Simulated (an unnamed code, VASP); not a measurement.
# LiF: VASP beside the unnamed code

```xyz
4
Lattice="2.8949 0.0000 0.0000 -1.4474 2.5070 0.0000 0.0000 0.0000 4.4511" Properties=species:S:1:pos:R:3 pbc="T T T"
Li    0.0000    1.6714    1.7091
Li    1.4474    0.8357    3.9347
F     0.0000    1.6714    4.4111
F     1.4474    0.8357    2.1856
```

Alike in both runs: task single point; functional LDA; k mesh 9 × 9 × 6; occupations gaussian, width 0.05 eV; no spin polarisation.

|  | VASP | unnamed code |
| --- | --- | --- |
| version | VASP 6.6.1 | unnamed code |
| potentials or method | VASP PAW LDA potentials, release 64 (Li_sv, F) | scalar-relativistic, plane waves, PAW |
| plane-wave cutoff (eV) | 520 | 520 |
| valence electrons in the cell | 20 | 20 |

```csv
,VASP,unnamed code,unnamed code less VASP
gap on the k mesh at the Fermi level (eV),8.64,8.66,+0.018
least direct gap on the mesh (eV),8.64,8.66,+0.018
rms of the force components (eV/Å),0.026,0.025,-0.0011
```

LDA's correlation is that of Perdew and Zunger in VASP and of Perdew and Wang (1992) in the unnamed code. Atom by atom the forces differ by 0.001 eV/Å (rms over components).

Noted on VASP's run: the cutoff is under 1.25 times that of the potentials, so the pressure is a little rough.

Time and hardware:

- unnamed code: 0.75 s of wall time on 1 thread of an AMD EPYC 9R45 (Zen 5), started by `dft run input.yaml --threads 1 --pin off --max-ram 2048MiB --backend cpu --events-out ev --progress --plain --runs-dir out`.

Each run was timed once on a host shared with other jobs, which can slow it. A run may also have computed things that aren't shown. The unnamed code was a development build.
